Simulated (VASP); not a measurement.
# YAl3N4 (Cmc2_1) in VASP: further runs

YAl3N4 is run at these levels: PBEsol; tasks: single point.

Program: VASP 6.6.1. These are calculated values, not measurements. Logs are shortened: lines on timing, memory, paths and dates and some standing lists are left out, and cuts for length are marked.

### 1 The cell of the first run

It takes space group Cmc2_1 (No. 36, orthorhombic). The conventional cell has a = 6.358 Å, b = 11.012 Å, c = 5.087 Å, α = 90.00°, β = 90.00°, γ = 90.00°. Y (site symmetry m) has 4 N at 1.93 Å within 2.6 Å. Within 2.6 Å of Al (site symmetry 1) lie 4 N at 1.93 Å. Al (site symmetry m) has 4 N at 1.93 Å within 2.6 Å. Within 2.6 Å of N (site symmetry m) lie 2 Y at 1.93 Å and 2 Al at 1.93 Å. N (site symmetry 1) has 3 Al at 1.93 Å and 1 Y at 1.93 Å within 2.6 Å. N (site symmetry m) has 4 Al at 1.93 Å within 2.6 Å.

### 2 Single point, PBEsol

Input file INCAR:

```
SYSTEM = YAl3N4
ALGO = Normal
EDIFF = 1E-7
ENCUT = 520
GGA = PS
ISIF = 2
ISMEAR = 0
LASPH = .True.
LCHARG = .False.
LREAL = Auto
LWAVE = .False.
NBANDS = 54
NELM = 60
PREC = Accurate
SIGMA = 0.1
```

Input file KPOINTS:

```
k-points
0
Gamma
  4 3 3
  0 0 0
```

Input file POSCAR:

```
YAl3N4
1.0
    0.0000000000      0.0000000000     -5.0865574400
    3.1789707500      5.5061388600      0.0000000000
    3.1789707500     -5.5061388600      0.0000000000
Y Al N
2 6 8
Direct
    0.0000000000      0.1666666700      0.3333333300
    0.5000000000      0.3333333300      0.6666666700
    0.0000000000      0.1666666700      0.8333333300
    0.0000000000      0.6666666700      0.3333333300
    0.0000000000      0.6666666700      0.8333333300
    0.5000000000      0.3333333300      0.1666666700
    0.5000000000      0.8333333300      0.6666666700
    0.5000000000      0.8333333300      0.1666666700
    0.6200000000      0.1666666700      0.3333333300
    0.6200000000      0.1666666700      0.8333333300
    0.6200000000      0.6666666700      0.3333333300
    0.6200000000      0.6666666700      0.8333333300
    0.1200000000      0.3333333300      0.6666666700
    0.1200000000      0.3333333300      0.1666666700
    0.1200000000      0.8333333300      0.6666666700
    0.1200000000      0.8333333300      0.1666666700
```

Potentials or basis: VASP PAW PBE potentials, release 64 (Y_sv, Al, N).

The run is started by

```bash
$ cat potpaw_PBE.64/Y_sv/POTCAR potpaw_PBE.64/Al/POTCAR potpaw_PBE.64/N/POTCAR > POTCAR
$ mpirun -np 1 vasp_std > vasp.out
```

OUTCAR:

```text
SYSTEM = YAl3N4
   EDIFF = 1E-7
   ENCUT = 520
   GGA = PS
   ISIF = 2
   ISMEAR = 0
   LASPH = .True.
   LREAL = Auto
   NELM = 60
   PREC = Accurate

 ion  position               nearest neighbor table
   1  0.000  0.167  0.333-   9 1.93  14 1.93  13 1.93  16 1.93   6 3.14   6 3.14   8 3.14   2 3.14
                             2 3.14   8 3.14   5 3.18   5 3.18   4 3.18   3 3.18   3 3.18   4 3.18
   2  0.500  0.333  0.667-  13 1.93  10 1.93  12 1.93   9 1.93   3 3.14   3 3.14   5 3.14   1 3.14
                             1 3.14   5 3.14   8 3.18   8 3.18   7 3.18   6 3.18   6 3.18   7 3.18
   3  0.000  0.167  0.833-  10 1.93  13 1.93  14 1.93  15 1.93   2 3.14   2 3.14   7 3.14   6 3.14
                             6 3.14   7 3.14   4 3.18   4 3.18   1 3.18   5 3.18   1 3.18   5 3.18
   4  0.000  0.667  0.333-  11 1.93  16 1.93  15 1.93  14 1.93   8 3.14   8 3.14   6 3.14   6 3.14
                             7 3.14   7 3.14   3 3.18   3 3.18   5 3.18   1 3.18   5 3.18   1 3.18
   5  0.000  0.667  0.833-  12 1.93  15 1.93  13 1.93  16 1.93   7 3.14   7 3.14   8 3.14   2 3.14
                             2 3.14   8 3.14   1 3.18   1 3.18   3 3.18   4 3.18   4 3.18   3 3.18
   6  0.500  0.333  0.167-  14 1.93   9 1.93  11 1.93  10 1.93   1 3.14   1 3.14   4 3.14   3 3.14
                             3 3.14   4 3.14   7 3.18   7 3.18   2 3.18   8 3.18   2 3.18   8 3.18
   7  0.500  0.833  0.667-  15 1.93  12 1.93  10 1.93  11 1.93   5 3.14   5 3.14   3 3.14   3 3.14
                             4 3.14   4 3.14   6 3.18   6 3.18   2 3.18   8 3.18   8 3.18   2 3.18
   8  0.500  0.833  0.167-  16 1.93  11 1.93  12 1.93   9 1.93   4 3.14   4 3.14   5 3.14   1 3.14
                             1 3.14   5 3.14   2 3.18   2 3.18   6 3.18   7 3.18   7 3.18   6 3.18
   9  0.620  0.167  0.333-   1 1.93   6 1.93   2 1.93   8 1.93
  10  0.620  0.167  0.833-   3 1.93   2 1.93   6 1.93   7 1.93
  11  0.620  0.667  0.333-   4 1.93   8 1.93   7 1.93   6 1.93
  12  0.620  0.667  0.833-   5 1.93   7 1.93   2 1.93   8 1.93
  13  0.120  0.333  0.667-   2 1.93   3 1.93   1 1.93   5 1.93
  14  0.120  0.333  0.167-   6 1.93   1 1.93   4 1.93   3 1.93
  15  0.120  0.833  0.667-   7 1.93   5 1.93   3 1.93   4 1.93
  16  0.120  0.833  0.167-   8 1.93   4 1.93   5 1.93   1 1.93

  LATTYP: Found a hexagonal cell.
 ALAT       =     6.3579415045
 C/A-ratio  =     0.8000321230

  Lattice vectors:

 A1 = (   3.1789707500,   5.5061388600,   0.0000000000)
 A2 = (   3.1789707500,  -5.5061388600,   0.0000000000)
 A3 = (   0.0000000000,   0.0000000000,  -5.0865574400)

Analysis of symmetry for initial positions (statically):
=====================================================================
 Subroutine PRICEL returns:
 Original cell was already a primitive cell.

 Routine SETGRP: Setting up the symmetry group for a
 hexagonal supercell.

 Subroutine GETGRP returns: Found  4 space group operations
 (whereof  2 operations were pure point group operations)
 out of a pool of 24 trial point group operations.

The static configuration has the point symmetry C_1h.
 The point group associated with its full space group is C_2v.

Analysis of symmetry for dynamics (positions and initial velocities):
=====================================================================
 Subroutine PRICEL returns:
 Original cell was already a primitive cell.

 Routine SETGRP: Setting up the symmetry group for a
 hexagonal supercell.

 Subroutine GETGRP returns: Found  4 space group operations
 (whereof  2 operations were pure point group operations)
 out of a pool of 24 trial point group operations.

The dynamic configuration has the point symmetry C_1h.
 The point group associated with its full space group is C_2v.

 Subroutine INISYM returns: Found  4 space group operations
 (whereof  2 operations are pure point group operations),
 and found     1 'primitive' translations

----------------------------------------------------------------------------------------

                                     Primitive cell

  volume of cell :     178.0687

  direct lattice vectors                    reciprocal lattice vectors
     0.000000000  0.000000000 -5.086557440     0.000000000  0.000000000 -0.196596620
     3.178970750  5.506138860  0.000000000     0.157283611  0.090807735  0.000000000
     3.178970750 -5.506138860  0.000000000     0.157283611 -0.090807735  0.000000000

  length of vectors
     5.086557440  6.357941505  6.357941505     0.196596620  0.181615471  0.181615471
[... 49 lines left out ...]
     0.000000000  0.000000000 -0.049149155     0.250000000  0.000000000  0.000000000
     0.052427870  0.030269245  0.000000000     0.000000000  0.333333333  0.000000000
     0.052427870 -0.030269245  0.000000000     0.000000000  0.000000000  0.333333333

  Length of vectors
     0.049149155  0.060538490  0.060538490

  Shift w.r.t. Gamma in fractional coordinates (k-lattice)
     0.000000000  0.000000000  0.000000000

 Subroutine IBZKPT returns following result:
 ===========================================

 Found     12 irreducible k-points:

 Following reciprocal coordinates:
            Coordinates               Weight
  0.000000  0.000000  0.000000      1.000000
  0.250000  0.000000  0.000000      2.000000
  0.500000  0.000000  0.000000      1.000000
  0.000000  0.333333 -0.000000      4.000000
  0.000000 -0.000000  0.333333      2.000000
  0.250000  0.333333 -0.000000      8.000000
  0.250000 -0.000000  0.333333      4.000000
  0.500000  0.333333 -0.000000      4.000000
  0.500000 -0.000000  0.333333      2.000000
  0.000000  0.333333  0.333333      2.000000
  0.250000  0.333333  0.333333      4.000000
  0.500000  0.333333  0.333333      2.000000
   k-points           NKPTS =     12   k-points in BZ     NKDIM =     12   number of bands    NBANDS=     54
   number of dos      NEDOS =    301   number of ions     NIONS =     16
   total plane-waves  NPLWV =  92160
   dimension x,y,z NGX =    40 NGY =   48 NGZ =   48
   dimension x,y,z NGXF=    80 NGYF=   96 NGZF=   96
   ions per type =               2   6   8
   NGX,Y,Z   is equivalent  to a cutoff of  13.07, 12.55, 12.55 a.u.
   NGXF,Y,Z  is equivalent  to a cutoff of  26.15, 25.10, 25.10 a.u.
 SYSTEM =  YAl3N4
   PREC   = accura    normal or accurate (medium, high low for compatibility)
   ISTART =      0    job   : 0-new  1-cont  2-samecut
   ICHARG =      2    charge: 1-file 2-atom 10-const
   ISPIN  =      1    spin polarized calculation?
   LNONCOLLINEAR =      F non collinear calculations
   LSORBIT =      F    spin-orbit coupling
   LASPH  =      T    aspherical Exc in radial PAW
   ENCUT  =  520.0 eV  38.22 Ry    6.18 a.u.   9.46 11.82 11.82*2*pi/ulx,y,z
   NELM   =     60;   NELMIN=  2; NELMDL= -5     # of ELM steps
   EDIFF  = 0.1E-06   stopping-criterion for ELM
   LREAL  =      T    real-space projection
   EDIFFG = 0.1E-05   stopping-criterion for IOM
   NSW    =      0    number of steps for IOM
   IBRION =     -1    ionic relax: 0-MD 1-quasi-New 2-CG
   NFREE  =      0    steps in history (QN), initial steepest desc. (CG)
   ISIF   =      2    stress and relaxation
   ISYM   =      2    0-nonsym 1-usesym 2-fastsym
   POTIM  = 0.5000    time-step for ionic-motion
   TEBEG  =    0.0;   TEEND  =   0.0 temperature during run
   PSTRESS=    0.0 pullay stress
   NELECT =      80.0000    total number of electrons
   NUPDOWN=      -1.0000    fix difference up-down
   EMIN   =  10.00;   EMAX   =-10.00  energy-range for DOS
   EFERMI =   0.00;   METHOD = LEGACY
   ISMEAR =     0;   SIGMA  =   0.10  broadening in eV -4-tet -1-fermi 0-gaus
   EFERMI_NEDOS =   21; number of points for ismear=-14 and -15
   IALGO  =     38    algorithm
   IMIX   =      4    mixing-type and parameters
     AMIX     =   0.40;   BMIX     =  1.00
     AMIX_MAG =   1.60;   BMIX_MAG =  1.00
  volume/ion in A,a.u.               =      11.13        75.10
  Fermi-wavevector in a.u.,A,eV,Ry     =   1.253840  2.369415 21.389935  1.572116
  Thomas-Fermi vector in A             =   2.387674
   LORBIT       =      0    0 simple, 1 ext, 2 COOP (PROOUT), +10 PAW based schemes
   GGA     = PS    functional components
   LHFCALC =     F    Hartree Fock is set to
   AEXX    =    0.0000 exact exchange contribution
   IVDW    =     0    specifies the selected vdW correction
   LEPSILON=     F    determine dielectric tensor
   LRPA    =     F    only Hartree local field effects (RPA)
 non-spin polarized calculation
 Gauss-broadening in eV      SIGMA  =   0.10
  energy-cutoff  :      520.00
  volume of cell :      178.07
 maximum number of plane-waves:      4815
 NGX is ok and might be reduce to    40

 number of electron      80.0000011 magnetization

 Free energy of the ion-electron system (eV)
  ---------------------------------------------------
  ext. energy  EPLUGINS =         0.00000000
  ---------------------------------------------------
  free energy    TOTEN  =      -123.02981329 eV

  energy without entropy =     -123.02981329  energy(sigma->0) =     -123.02981329

 E-fermi :   6.4740     XC(G=0): -11.2578

 val. band max:        5.9321602486   @ k =   0.0000   0.3333   0.3333
 cond. band min:       8.8061397306   @ k =   0.0000   0.0000   0.0000
 fundamental gap:      2.8739794820
 Fermi energy:         6.4740333840

 k-point     1 :       0.0000    0.0000    0.0000
  band No.  band energies     occupation
      1     -32.4679      2.00000
      2     -32.2966      2.00000
      3     -14.3557      2.00000
      4     -14.0194      2.00000
      5     -13.8482      2.00000
      6     -13.7116      2.00000
[... 649 lines left out ...]
     51      13.2798      0.00000
     52      13.2798      0.00000
 [bands above 52 left out]

------------------------ aborting loop because EDIFF is reached ----------------------------------------

  FORCE on cell =-STRESS in cart. coord.  units (eV):
  Direction    XX          YY          ZZ          XY          YZ          ZX
  --------------------------------------------------------------------------------------
  -------------------------------------------------------------------------------------
  Total       30.5071309     30.0405730     27.9042705     -0.4040510      0.0000000      0.0000000
  in kB      274.4885969    270.2907323    251.0693019     -3.6354579      0.0000000      0.0000000
  external PRESSURE =     265.2828771 kB  Pullay stress =       0.0000000 kB

 VOLUME and BASIS-vectors are now :
 -----------------------------------------------------------------------------
  energy-cutoff  :      520.00
  volume of cell :      178.07
      direct lattice vectors                 reciprocal lattice vectors
     0.000000000  0.000000000 -5.086557440     0.000000000  0.000000000 -0.196596620
     3.178970750  5.506138860  0.000000000     0.157283611  0.090807735  0.000000000
     3.178970750 -5.506138860  0.000000000     0.157283611 -0.090807735  0.000000000

 POSITION                                       TOTAL-FORCE (eV/Angst)
 -----------------------------------------------------------------------------------
      1.58949     -0.91769      0.00000        -0.610214      0.352307     -0.453870
      3.17897     -1.83538     -2.54328         0.610214     -0.352307     -0.453870
      3.17897     -3.67076      0.00000         0.424439     -0.093717      0.009475
      3.17897      1.83538      0.00000        -0.424579      0.245131     -0.371505
      4.76846     -0.91769      0.00000         0.293380     -0.320717      0.009475
      1.58949      0.91769     -2.54328        -0.424439      0.093717      0.009475
[... 8 lines left out ...]
      4.76846      0.91769     -0.61039        -0.123006      0.071017     -0.008179
      3.17897      3.67076     -0.61039        -5.534787     -3.290709     -2.086109
 -----------------------------------------------------------------------------------
    total drift:                               -0.000006      0.000073     -0.015387

  FREE ENERGIE OF THE ION-ELECTRON SYSTEM (eV)
  ---------------------------------------------------
  free  energy   TOTEN  =      -123.0298132863 eV

  energy  without entropy=     -123.0298132863  energy(sigma->0) =     -123.02981329
```

It took 2.6 min on 1 thread of Intel Xeon 6975P-C (Granite Rapids), shared host; peak memory 0.33 GiB.

Results:

```yaml
Free_energy: -123.0298 eV
Pressure: 26.5 GPa
Largest_force: 8.140 eV/Å
Band_gap_on_the_k_mesh: 2.87 eV (least direct gap 3.16 eV)
```

Forces in eV/Å, atoms in the order of the input:
```
Y   -0.610  0.352 -0.454
Y    0.610 -0.352 -0.454
Al   0.424 -0.094  0.009
Al  -0.425  0.245 -0.372
Al   0.293 -0.321  0.009
Al  -0.424  0.094  0.009
Al   0.425 -0.245 -0.372
Al  -0.293  0.321  0.009
N   -5.572  3.217  4.987
N   -0.082 -6.439 -2.086
N    0.123 -0.071 -0.008
N    5.535  3.291 -2.086
N    5.572 -3.217  4.987
N    0.082  6.439 -2.086
N   -0.123  0.071 -0.008
N   -5.535 -3.291 -2.086
```

Stress tensor (GPa, compression positive):
```
27.45 -0.36  0.00
-0.36 27.03  0.00
 0.00  0.00 25.11
```

Caveat: the cell stands under pressure; the PAW data sets were made with another functional, which shifts forces and pressure a little.

(Continued in part 2 of 2.)
